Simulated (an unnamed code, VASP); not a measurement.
## Al3BSb4: VASP beside the unnamed code

INCAR

```
SYSTEM = Al3BSb4
PREC = Accurate ; ENCUT = 500
EDIFF = 1E-7 ; ISMEAR = 0
SIGMA = 0.1 ; LREAL = .FALSE.
LASPH = .TRUE. ; NELM = 120
ALGO = Normal ; ISIF = 3
LWAVE = .FALSE. ; LCHARG = .FALSE.
GGA = PE ; IBRION = 2
NSW = 100 ; EDIFFG = -0.01
GGA_COMPAT = .FALSE. ; NELMIN = 4
```

File KPOINTS:

```
Automatic mesh
0
G
  6 6 6
  0 0 0
```

Contents of POSCAR:

```
Al3BSb4
1.0
    5.9926321492      0.0000000000      0.0000000000
    0.0000000000      5.9926321492      0.0000000000
    0.0000000000      0.0000000000      5.9926321492
Al B Sb
3 1 4
Direct
    0.5000000000      0.0000000000      0.0000000000
    0.0000000000      0.0000000000      0.5000000000
    0.0000000000      0.5000000000      0.0000000000
    0.5000000000      0.5000000000      0.5000000000
    0.2712136063      0.7287863937      0.2712136063
    0.2712136063      0.2712136063      0.7287863937
    0.7287863937      0.7287863937      0.7287863937
    0.7287863937      0.2712136063      0.2712136063
```

Input for the unnamed code:

```yaml
crystal:
  lattice:
    - [5.9926321492, 0.0, 0.0]
    - [0.0, 5.9926321492, 0.0]
    - [0.0, 0.0, 5.9926321492]
  atoms:
    - { symbol: Al, position: [0.5, 0.0, 0.0] }
    - { symbol: Al, position: [0.0, 0.0, 0.5] }
    - { symbol: Al, position: [0.0, 0.5, 0.0] }
    - { symbol: B, position: [0.5, 0.5, 0.5] }
    - { symbol: Sb, position: [0.2712136063, 0.7287863937, 0.2712136063] }
    - { symbol: Sb, position: [0.2712136063, 0.2712136063, 0.7287863937] }
    - { symbol: Sb, position: [0.7287863937, 0.7287863937, 0.7287863937] }
    - { symbol: Sb, position: [0.7287863937, 0.2712136063, 0.2712136063] }
basis:
  ecutwfc: 420
kpoints:
  mp_grid: { grid: [6, 6, 6] }
hamiltonian:
  xc: pbe
scf:
  occupations: { method: gaussian, width: 0.1 }
output:
  forces: true
  stress: true
  eigenvalues: true
  write_density: true
  write_potential: true
  elf: true
  volumetric_format: npy
relax:
  adjacent_minimum: "off"
  f_tol: 0.01
  max_steps: 80
  cell: { stress_tol: 0.05 }
```

Alike in both runs: task relaxation of cell and atoms; functional PBE; k mesh 6 × 6 × 6; occupations gaussian, width 0.1 eV; no spin polarisation.

```csv
,VASP,unnamed code
version,VASP 6.6.1,unnamed code
potentials or method,"VASP PAW PBE potentials, release 64 (Al, B, Sb), cutoff 500 eV","scalar-relativistic, plane waves, PAW"
valence electrons in the cell,32,72
```

The unnamed code gave:

- gap on the k mesh at the Fermi level, each at its own relaxed structure (eV): none
- relaxed volume (Å³/atom): 26.96
- relaxed cell length with the largest relative difference (Å): 5.997

Task: What did VASP give for the same quantities?

Result: gap on the k mesh at the Fermi level, each at its own relaxed structure (eV): none; relaxed volume (Å³/atom): 27.05; relaxed cell length with the largest relative difference (Å): 6.004.

A gap of «none» marks a metal or a gap that the smearing closes. VASP's potentials hold 32 valence electrons a cell and the unnamed code's 72, so a difference there can come from the potentials and not from the codes.

Neither program's run includes spin-orbit coupling.

Time and hardware:

|  | VASP | unnamed code |
| --- | --- | --- |
| wall time | not given | 64 s |
| run on | 1 core | 1 thread |
| processor | Intel Xeon 6975P-C (Granite Rapids) | Intel Xeon Platinum 8488C (Sapphire Rapids) |
| launch command | `mpirun -np 1 vasp_std > vasp.out` | `dft run input.yaml --threads 1 --pin off --max-ram 2560MiB --backend cpu --events-out ev --progress --plain --runs-dir out` |

Each run was timed once on a shared host, so it is rough. The unnamed code's time covers its whole relaxation, of 4 steps. The unnamed code was a development build.
